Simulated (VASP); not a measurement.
# BaBe3 (Fm-3m) in VASP: further runs, part 2 of 2

VASP 6.6.1. Earlier steps stand in the parts before.

**3. Single point, PBE**

This run uses another cell than the first one, of 18.48 Å³/atom.

INCAR reads:

```
SYSTEM = BaBe3
PREC = Accurate
ENCUT = 600
EDIFF = 1E-6
ISMEAR = 0
SIGMA = 0.1
LREAL = .False.
LASPH = .True.
NELM = 120
ALGO = Normal
ISIF = 2
LWAVE = .False.
LCHARG = .False.
GGA = PE
NBANDS = 16
GGA_COMPAT = .False.
```

KPOINTS reads:

```
regular mesh
0
Gamma
  4 4 4
  0 0 0
```

POSCAR reads:

```
BaBe3
1.0
    0.0000000000      3.3312202643      3.3312202643
    3.3312202643      0.0000000000      3.3312202643
    3.3312202643      3.3312202643      0.0000000000
Ba Be
1 3
Direct
    0.0000000000      0.0000000000      0.0000000000
    0.5000000000      0.5000000000      0.5000000000
    0.2500000000      0.2500000000      0.2500000000
    0.7500000000      0.7500000000      0.7500000000
```

Potentials or basis: VASP PAW PBE potentials, release 64 (Ba_sv, Be).

The run is started by

```bash
$ cat potpaw_PBE.64/Ba_sv/POTCAR potpaw_PBE.64/Be/POTCAR > POTCAR
$ mpirun -np 1 vasp_std > vasp.out
```

OUTCAR:

```text
SYSTEM = BaBe3
   PREC = Accurate
   ENCUT = 600
   EDIFF = 1E-6
   ISMEAR = 0
   LREAL = .False.
   LASPH = .True.
   NELM = 120
   ISIF = 2
   GGA = PE

 ion  position               nearest neighbor table
   1  0.000  0.000  0.000-   4 2.88   4 2.88   4 2.88   3 2.88   3 2.88   3 2.88   4 2.88   3 2.88
                             2 3.33   2 3.33   2 3.33   2 3.33   2 3.33   2 3.33
   2  0.500  0.500  0.500-   1 3.33   1 3.33   1 3.33   1 3.33   1 3.33   1 3.33
   3  0.250  0.250  0.250-   1 2.88   1 2.88   1 2.88   1 2.88
   4  0.750  0.750  0.750-   1 2.88   1 2.88   1 2.88   1 2.88

  LATTYP: Found a face centered cubic cell.
 ALAT       =     6.6624405286

  Lattice vectors:

 A1 = (   0.0000000000,   3.3312202643,   3.3312202643)
 A2 = (   3.3312202643,   0.0000000000,   3.3312202643)
 A3 = (   3.3312202643,   3.3312202643,   0.0000000000)

Analysis of symmetry for initial positions (statically):
=====================================================================
 Subroutine PRICEL returns:
 Original cell was already a primitive cell.

 Routine SETGRP: Setting up the symmetry group for a
 face centered cubic supercell.

 Subroutine GETGRP returns: Found 48 space group operations
 (whereof 48 operations were pure point group operations)
 out of a pool of 48 trial point group operations.

The static configuration has the point symmetry O_h .

Analysis of symmetry for dynamics (positions and initial velocities):
=====================================================================
 Subroutine PRICEL returns:
 Original cell was already a primitive cell.

 Routine SETGRP: Setting up the symmetry group for a
 face centered cubic supercell.

 Subroutine GETGRP returns: Found 48 space group operations
 (whereof 48 operations were pure point group operations)
 out of a pool of 48 trial point group operations.

The dynamic configuration has the point symmetry O_h .

 Subroutine INISYM returns: Found 48 space group operations
 (whereof 48 operations are pure point group operations),
 and found     1 'primitive' translations

----------------------------------------------------------------------------------------

                                     Primitive cell

  volume of cell :      73.9333

  direct lattice vectors                    reciprocal lattice vectors
     0.000000000  3.331220264  3.331220264    -0.150095148  0.150095148  0.150095148
     3.331220264  0.000000000  3.331220264     0.150095148 -0.150095148  0.150095148
     3.331220264  3.331220264  0.000000000     0.150095148  0.150095148 -0.150095148

  length of vectors
     4.711056877  4.711056877  4.711056877     0.259972423  0.259972423  0.259972423

  position of ions in fractional coordinates (direct lattice)
     0.000000000  0.000000000  0.000000000
     0.500000000  0.500000000  0.500000000
     0.250000000  0.250000000  0.250000000
     0.750000000  0.750000000  0.750000000

  ion indices of the primitive-cell ions
   primitive index   ion index
                 1           1
                 2           2
                 3           3
                 4           4

----------------------------------------------------------------------------------------

 KPOINTS: regular mesh

[... 25 lines left out ...]
  0.250000  0.000000  0.000000      8.000000
  0.500000  0.000000  0.000000      4.000000
  0.250000  0.250000  0.000000      6.000000
  0.500000  0.250000  0.000000     24.000000
 -0.250000  0.250000  0.000000     12.000000
  0.500000  0.500000  0.000000      3.000000
 -0.250000  0.500000  0.250000      6.000000
   k-points           NKPTS =      8   k-points in BZ     NKDIM =      8   number of bands    NBANDS=     16
   number of dos      NEDOS =    301   number of ions     NIONS =      4
   total plane-waves  NPLWV =  64000
   dimension x,y,z NGX =    40 NGY =   40 NGZ =   40
   dimension x,y,z NGXF=    80 NGYF=   80 NGZF=   80
   ions per type =               1   3
   NGX,Y,Z   is equivalent  to a cutoff of  14.12, 14.12, 14.12 a.u.
   NGXF,Y,Z  is equivalent  to a cutoff of  28.23, 28.23, 28.23 a.u.
 SYSTEM =  BaBe3
   PREC   = accura    normal or accurate (medium, high low for compatibility)
   ISTART =      0    job   : 0-new  1-cont  2-samecut
   ICHARG =      2    charge: 1-file 2-atom 10-const
   ISPIN  =      1    spin polarized calculation?
   LNONCOLLINEAR =      F non collinear calculations
   LSORBIT =      F    spin-orbit coupling
   LASPH  =      T    aspherical Exc in radial PAW
   ENCUT  =  600.0 eV  44.10 Ry    6.64 a.u.   9.41  9.41  9.41*2*pi/ulx,y,z
   NELM   =    120;   NELMIN=  2; NELMDL= -5     # of ELM steps
   EDIFF  = 0.1E-05   stopping-criterion for ELM
   LREAL  =      F    real-space projection
   EDIFFG = 0.1E-04   stopping-criterion for IOM
   NSW    =      0    number of steps for IOM
   IBRION =     -1    ionic relax: 0-MD 1-quasi-New 2-CG
   NFREE  =      0    steps in history (QN), initial steepest desc. (CG)
   ISIF   =      2    stress and relaxation
   ISYM   =      2    0-nonsym 1-usesym 2-fastsym
   POTIM  = 0.5000    time-step for ionic-motion
   TEBEG  =    0.0;   TEEND  =   0.0 temperature during run
   PSTRESS=    0.0 pullay stress
   NELECT =      16.0000    total number of electrons
   NUPDOWN=      -1.0000    fix difference up-down
   EMIN   =  10.00;   EMAX   =-10.00  energy-range for DOS
   EFERMI =   0.00;   METHOD = LEGACY
   ISMEAR =     0;   SIGMA  =   0.10  broadening in eV -4-tet -1-fermi 0-gaus
   EFERMI_NEDOS =   21; number of points for ismear=-14 and -15
   IALGO  =     38    algorithm
   IMIX   =      4    mixing-type and parameters
     AMIX     =   0.40;   BMIX     =  1.00
     AMIX_MAG =   1.60;   BMIX_MAG =  1.00
  volume/ion in A,a.u.               =      18.48       124.73
  Fermi-wavevector in a.u.,A,eV,Ry     =   0.982882  1.857378 13.144010  0.966057
  Thomas-Fermi vector in A             =   2.113998
   LORBIT       =      0    0 simple, 1 ext, 2 COOP (PROOUT), +10 PAW based schemes
   GGA     = PE    functional components
   LHFCALC =     F    Hartree Fock is set to
   AEXX    =    0.0000 exact exchange contribution
   IVDW    =     0    specifies the selected vdW correction
   LEPSILON=     F    determine dielectric tensor
   LRPA    =     F    only Hartree local field effects (RPA)
 non-spin polarized calculation
 Gauss-broadening in eV      SIGMA  =   0.10
  energy-cutoff  :      600.00
  volume of cell :       73.93
 maximum number of plane-waves:      2488
 NGX is ok and might be reduce to    40
   NGX = 19   NGY = 19   NGZ = 19

 number of electron      15.9999999 magnetization

 Free energy of the ion-electron system (eV)
  ---------------------------------------------------
  ext. energy  EPLUGINS =         0.00000000
  ---------------------------------------------------
  free energy    TOTEN  =        -9.22336445 eV

  energy without entropy =       -9.21395639  energy(sigma->0) =       -9.21866042

 E-fermi :   2.6896     XC(G=0):  -9.3440

 val. band max:        2.6377188794   @ k =  -0.2500   0.2500   0.0000
 cond. band min:       3.1479617670   @ k =   0.5000   0.5000   0.0000
 fundamental gap:      0.5102428876
 Fermi energy:         2.6895889657

 k-point     1 :       0.0000    0.0000    0.0000
  band No.  band energies     occupation
      1     -23.4662      2.00000
      2      -8.8298      2.00000
      3      -8.8298      2.00000
      4      -8.8298      2.00000
      5      -2.8301      2.00000
      6       2.2394      2.00000
[... 129 lines left out ...]
      3      -9.2383      2.00000
      4      -9.0770      2.00000
      5      -0.0500      2.00000
      6       0.9644      2.00000
[... 8 lines left out ...]
     15       9.9697      0.00000
     16       9.9698      0.00000

------------------------ aborting loop because EDIFF is reached ----------------------------------------

  FORCE on cell =-STRESS in cart. coord.  units (eV):
  Direction    XX          YY          ZZ          XY          YZ          ZX
  --------------------------------------------------------------------------------------
  -------------------------------------------------------------------------------------
  Total        0.0400930      0.0400930      0.0400930      0.0000000      0.0000000     -0.0000000
  in kB        0.8688387      0.8688387      0.8688387      0.0000000      0.0000000     -0.0000000
  external PRESSURE =       0.8688387 kB  Pullay stress =       0.0000000 kB

 VOLUME and BASIS-vectors are now :
 -----------------------------------------------------------------------------
  energy-cutoff  :      600.00
  volume of cell :       73.93
      direct lattice vectors                 reciprocal lattice vectors
     0.000000000  3.331220264  3.331220264    -0.150095148  0.150095148  0.150095148
     3.331220264  0.000000000  3.331220264     0.150095148 -0.150095148  0.150095148
     3.331220264  3.331220264  0.000000000     0.150095148  0.150095148 -0.150095148

 POSITION                                       TOTAL-FORCE (eV/Angst)
 -----------------------------------------------------------------------------------
      0.00000      0.00000      0.00000        -0.000000     -0.000000      0.000000
      3.33122      3.33122      3.33122        -0.000000     -0.000000      0.000000
      1.66561      1.66561      1.66561         0.000000      0.000000      0.000000
      4.99683      4.99683      4.99683        -0.000000     -0.000000     -0.000000
 -----------------------------------------------------------------------------------
    total drift:                               -0.000000      0.000000     -0.000000

  FREE ENERGIE OF THE ION-ELECTRON SYSTEM (eV)
  ---------------------------------------------------
  free  energy   TOTEN  =        -9.2233644506 eV

  energy  without entropy=       -9.2139563944  energy(sigma->0) =       -9.21866042
```

OSZICAR:

```text
N       E                     dE             d eps       ncg     rms          rms(c)
DAV:   1     0.685696299117E+02    0.68570E+02   -0.67373E+03   256   0.951E+02
DAV:   2    -0.472739437428E+01   -0.73297E+02   -0.65285E+02   360   0.162E+02
DAV:   3    -0.919563517040E+01   -0.44682E+01   -0.44240E+01   368   0.434E+01
DAV:   4    -0.928312432738E+01   -0.87489E-01   -0.87474E-01   304   0.611E+00
DAV:   5    -0.928772794168E+01   -0.46036E-02   -0.46035E-02   392   0.110E+00    0.796E+00
DAV:   6    -0.924146169808E+01    0.46266E-01   -0.25934E-02   344   0.998E-01    0.466E+00
DAV:   7    -0.922378099310E+01    0.17681E-01   -0.34624E-02   352   0.142E+00    0.262E-01
DAV:   8    -0.922330282680E+01    0.47817E-03   -0.25713E-03   320   0.319E-01    0.555E-02
DAV:   9    -0.922334947904E+01   -0.46652E-04   -0.16065E-04   344   0.742E-02    0.240E-02
DAV:  10    -0.922336319018E+01   -0.13711E-04   -0.15206E-05   328   0.287E-02    0.161E-02
DAV:  11    -0.922336443587E+01   -0.12457E-05   -0.58671E-06   344   0.183E-02    0.631E-03
DAV:  12    -0.922336445059E+01   -0.14719E-07   -0.22834E-07   200   0.323E-03
   1 F= -.92233645E+01 E0= -.92186604E+01  d E =-.940806E-02
```

Run time: 18 s. Hardware: 1 thread of Intel Xeon 8481C, shared host; peak memory 0.23 GiB.

Results:

| Property | Result |
| --- | --- |
| Free energy | -9.2234 eV |
| Pressure | 0.1 GPa |
| Band gap on the k mesh | zero (bands 8 and 9 overlap by 0.70 eV) |

Caveat: the k points lie up to 0.41 Å⁻¹ apart, too coarse for converged energies and pressures of a metal; spin-orbit coupling is left out, which moves the levels of the heavy elements.

The gap in the log of VASP goes by the Fermi energy; the results here count the filled bands.